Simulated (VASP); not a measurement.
Wanted: the native input for a VASP 6.6.1 run.

```yaml
Task: single point
Functional: PBE
Potentials_or_basis: VASP PAW PBE potentials, release 64 (Si)
Cutoff: 400 eV
k_mesh: 1 × 1 × 1, shifted
Occupations: fermi-dirac, width 0.218 eV
Spin: no spin polarisation
Dipole_correction: no
Further_INCAR_settings: LREAL = Auto; ALGO = Normal; EDIFF = 1e-06; NBANDS = 56; ISYM = -1
```

The structure of Si lies in POSCAR:

```
Si
1.0
    7.2812860000      0.0138440000     -0.2431290000
    0.0138440000      7.4715990000     -0.0584000000
   -0.2431290000     -0.0584000000      7.1523540000
Si
20
Direct
    0.1476220268      1.4858107464      0.4588829836
    0.3317738745      0.4898109786      1.1190290374
    0.9211498425     -0.1154899474      0.1720346374
    0.0098176734      0.5423413449      0.0125507904
    0.6959465147      0.9188887123      0.5427682803
    1.0514433353      0.9632282026     -0.3629613560
    0.1392019154      0.7462513016     -0.1636371608
    0.4278440206      0.7250829847      0.5163420512
    0.0324983974      0.3143082810      0.7505538605
    0.7390603318      0.7784921596      0.8174964412
   -0.3918164932      0.2986241656      0.2100292714
    0.8891154836      0.1601564503      0.4528885029
    0.3832912980      0.8807456840      0.8317954869
    0.4806136361      0.2758470384     -0.1241597410
    0.9117798582      0.6898996379      0.4125706395
    0.5920560161      0.5171019806      0.7242819277
    0.5265107815      0.7771909989      0.1913100210
    0.3868217730      0.3012733034      0.3973026156
    0.3139576250      0.0439019805      0.1593394397
   -0.0200678032      0.2502366461      1.0686995855
```

One way to write it, as run:

INCAR

```
PREC     = Accurate       # precision mode
ENCUT    = 400            # plane-wave cutoff, eV
EDIFF    = 1E-6           # SCF threshold, eV
ISMEAR   = -1             # smearing method
SIGMA    = 0.218          # smearing width, eV
LREAL    = Auto         
LASPH    = T              # aspherical terms in the spheres
NELM     = 120            # most SCF steps
ALGO     = Normal         # electronic algorithm
ISIF     = 2              # what is computed and relaxed
LWAVE    = F              # write WAVECAR
LCHARG   = T              # write CHGCAR
GGA      = PE             # functional
LELF     = T              # ELF
LVHAR    = T            
ISYM     = -1           
NBANDS   = 56             # bands
GGA_COMPAT= F
```

KPOINTS

```
explicit points
1
Reciprocal
  0.25000000   0.25000000   0.25000000 1
```

Potentials or basis: VASP PAW PBE potentials, release 64 (Si).

Command:

```bash
$ cat potpaw_PBE.64/Si/POTCAR > POTCAR
$ mpirun -np 1 vasp_std > vasp.out
```

It gave:

| Quantity | Value |
| --- | --- |
| Pressure | 0.7 GPa |
| Largest force | 4.895 eV/Å |

Caveat: the atoms stand as in a frame of molecular dynamics.

It took 61 s on 1 thread of Intel Xeon 8259CL, with other jobs on the host, peak memory 0.27 GiB.
